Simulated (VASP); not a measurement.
Here is a VASP 6.6.1 calculation.

INCAR

```
PREC = Accurate ; ENCUT = 600
EDIFF = 1E-7 ; ISMEAR = 0
SIGMA = 0.1 ; LREAL = F
LASPH = T ; NELM = 120
ALGO = Normal ; ISIF = 3
LWAVE = F ; LCHARG = F
GGA = PE ; IBRION = 2
NSW = 90 ; EDIFFG = -0.04
GGA_COMPAT = F ; NELMIN = 4
```

KPOINTS

```
regular mesh
0
Gamma
  4 4 4
```

The input POSCAR:

```
Zn3O
1.0
    4.6899083521      0.0000000000      0.0000000000
    0.0000000000      4.6899083521      0.0000000000
    0.0000000000      0.0000000000      4.6899083521
Zn O
6 2
Direct
    0.0000000000      0.5000000000      0.2500000000
    0.0000000000      0.5000000000      0.7500000000
    0.2500000000      0.0000000000      0.5000000000
    0.7500000000      0.0000000000      0.5000000000
    0.5000000000      0.7500000000      0.0000000000
    0.5000000000      0.2500000000      0.0000000000
    0.0000000000      0.0000000000      0.0000000000
    0.5000000000      0.5000000000      0.5000000000
```

Potentials or basis: VASP PAW PBE potentials, release 64 (Zn, O).

The run is started by

```console
$ cat potpaw_PBE.64/Zn/POTCAR potpaw_PBE.64/O/POTCAR > POTCAR
$ mpirun -np 1 vasp_std > vasp.out
```

Q: Predict the relaxed cell.

A: a = 4.790 Å, b = 4.790 Å, c = 4.790 Å, α = 90.00°, β = 90.00°, γ = 90.00°.

Q: Predict the relaxed volume.

A: 13.73 Å³/atom.

Q: What does it give for the band gap on the k mesh?

A: Zero (bands 42 and 43 overlap by 2.12 eV).

Q: Predict the space group after relaxing (to 0.1 Å).

A: Pm-3n (No. 223).

The path:
```
step  energy change (eV)  largest force (eV/Å)  pressure (GPa)  volume (Å³)
   1              0.0000                0.0000            6.18       103.16
   2             -0.1204                0.0000           -0.64       110.76
   3             -0.1220                0.0000            0.01       109.88
```

The PBE cell relaxation behind this (8 atoms in its input) took 4.8 min on one MPI rank of virtual AMD Turin. The host was shared with other jobs.
